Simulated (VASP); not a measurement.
Here is a VASP 6.6.1 calculation.

INCAR

```
SYSTEM = Cs2KCrTe6
PREC = Accurate ; ENCUT = 520
EDIFF = 1E-7 ; ISMEAR = 1
SIGMA = 0.01 ; LREAL = .False.
LASPH = .True. ; NELM = 150
ALGO = Normal ; ISIF = 2
LWAVE = .False. ; LCHARG = .False.
LMAXMIX = 4 ; LDAU = .True.
LDAUTYPE = 2 ; LDAUL = -1 2 -1 -1
LDAUU = 0 4 0 0 ; LDAUJ = 0 0 0 0
LDAUPRINT = 1 ; GGA = CA
NBANDS = 48
```

Contents of KPOINTS:

```
regular mesh
0
Gamma
  3 3 3
  0 0 0
```

Contents of POSCAR:

```
Cs2KCrTe6
1.0
    0.0000000000      5.3562760000      5.3562760000
    5.3562760000      0.0000000000      5.3562760000
    5.3562760000      5.3562760000      0.0000000000
K Cr Te Cs
1 1 6 2
Direct
    0.5000000000      0.5000000000      0.5000000000
    0.0000000000      0.0000000000      0.0000000000
    0.7850000000      0.2150000000      0.2150000000
    0.2150000000      0.7850000000      0.2150000000
    0.2150000000      0.7850000000      0.7850000000
    0.7850000000      0.2150000000      0.7850000000
    0.2150000000      0.2150000000      0.7850000000
    0.7850000000      0.7850000000      0.2150000000
    0.2500000000      0.2500000000      0.2500000000
    0.7500000000      0.7500000000      0.7500000000
```

Potentials or basis: VASP PAW LDA potentials, release 64 (K_sv, Cr_pv, Te, Cs_sv).

Launch:

```console
$ cat potpaw_LDA.64/K_sv/POTCAR potpaw_LDA.64/Cr_pv/POTCAR potpaw_LDA.64/Te/POTCAR potpaw_LDA.64/Cs_sv/POTCAR > POTCAR
$ mpirun -np 1 vasp_std > vasp.out
```

(1) What does it give for the largest force?

(2) What does it give for the pressure?

## Answers

(1) 3.981 eV/Å.

(2) 11.1 GPa.

Caveat: the cell stands under pressure; the run has no spin polarisation; U without spin polarisation on a metal has little footing; the U is typed as a test and isn't derived for this compound; forces of over 1 eV/Å act on the atoms, so gaps and moduli don't describe the material at rest.

Timing: the LDA+U single point behind this (10 atoms in its input) took 4.2 min on one MPI rank of Intel Xeon 8259CL. The host was shared with other jobs.
